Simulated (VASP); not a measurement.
**FeBiO3: single point with PBE+U**

FeBiO3:

```
Fe Bi O
1.0
     2.81887    1.62748    4.70960
    -2.81887    1.62748    4.70960
     0.00000   -3.25495    4.70960
Fe Bi O
2 2 6
Direct
  0.22215 0.22215 0.22215
  0.72215 0.72215 0.72215
  0.00174 0.00174 0.00174
  0.50174 0.50174 0.50174
  0.38998 0.53452 0.93571
  0.93571 0.38998 0.53452
  0.53452 0.93571 0.38998
  0.43570 0.03452 0.88998
  0.03452 0.88998 0.43570
  0.88998 0.43570 0.03452
```

```yaml
Program: VASP 6.6.1
Task: single point
Functional: PBE
Potentials_or_basis: VASP PAW PBE potentials, release 64 (Fe, Bi_d, O)
Cutoff: 600 eV
k_mesh: 4 × 4 × 4
Occupations: gaussian, width 0.05 eV
Spin: collinear spin, antiferromagnetic start
Starting_moments: "[4.19, -4.19, 0.0, 0.0, 0.0, 0.0, 0.0, 0.0, 0.0, 0.0] μB"
Hubbard_terms: Fe d U = 4.0 eV
```

```json
{
  "Pressure": "-1.5 GPa",
  "Largest force": "0.098 eV/Å",
  "Band gap on the k mesh": "2.22 eV (least direct gap 2.24 eV)",
  "Net moment": "0.00 μB per cell",
  "Site moments": "Fe +4.16, -4.16; Bi -0.00, +0.00; O +0.05, -0.05 (each value once) μB",
  "Valence electrons inside the program's atomic spheres": "Fe 6.67; Bi 12.51; O 4.98"
}
```

Forces in eV/Å, atoms in the order of the input:
```
Fe   0.000  0.000 -0.056
Fe   0.000  0.000 -0.056
Bi   0.000  0.000 -0.037
Bi   0.000  0.000 -0.037
O    0.045 -0.081  0.031
O    0.048  0.079  0.031
O   -0.093  0.002  0.031
O    0.093  0.002  0.031
O   -0.045 -0.081  0.031
O   -0.048  0.079  0.031
```

Stress tensor (GPa, compression positive):
```
-1.59  0.00  0.00
 0.00 -1.59  0.00
 0.00  0.00 -1.37
```

Levels at points of the mesh, in eV from the valence-band top:
Spin up:
```tsv
k point	band 38	band 39	band 40	band 41	band 42	band 43	band 44	band 45
(0.00, 0.00, 0.00)	-0.73	-0.73	-0.65	-0.40	2.32	2.32	2.35	3.30
(0.50, 0.00, 0.00)	-0.78	-0.67	-0.41	-0.15	2.27	2.37	2.53	2.94
(0.50, 0.50, 0.00)	-1.04	-0.81	-0.59	-0.22	2.27	2.36	2.53	2.60
(0.50, 0.50, 0.50)	-0.39	-0.39	-0.36	-0.02	2.22	2.41	2.41	3.05
```
Spin down:
```tsv
k point	band 37	band 38	band 39	band 40	band 41	band 42	band 43	band 44	band 45	band 46
(0.00, 0.00, 0.00)	-0.90	-0.73	-0.73	-0.65	-0.40	2.32	2.32	2.35	3.30	3.30
(0.50, 0.00, 0.00)	-1.19	-0.78	-0.67	-0.41	-0.15	2.27	2.37	2.53	2.93	3.01
(0.50, 0.50, 0.00)	-1.15	-1.04	-0.81	-0.59	-0.22	2.27	2.36	2.53	2.60	3.26
(0.50, 0.50, 0.50)	-1.47	-0.39	-0.39	-0.36	-0.02	2.22	2.40	2.40	3.05	3.05
```

Eigenvalues of the final occupation matrices:
```tsv
site	spin	trace	eigenvalues
site 1 d	1	4.98	0.98 0.98 0.98 1.03 1.03
site 1 d	2	0.85	0.09 0.09 0.09 0.28 0.28
site 2 d	1	0.85	0.09 0.09 0.09 0.28 0.28
site 2 d	2	4.98	0.98 0.98 0.98 1.03 1.03
```

It took 11 min on 1 thread of Intel Xeon 8259CL, with other jobs on the host, peak memory 0.51 GiB.

Caveat: spin-orbit coupling is left out, which moves the levels of the heavy elements. A k mesh can miss the band edges.
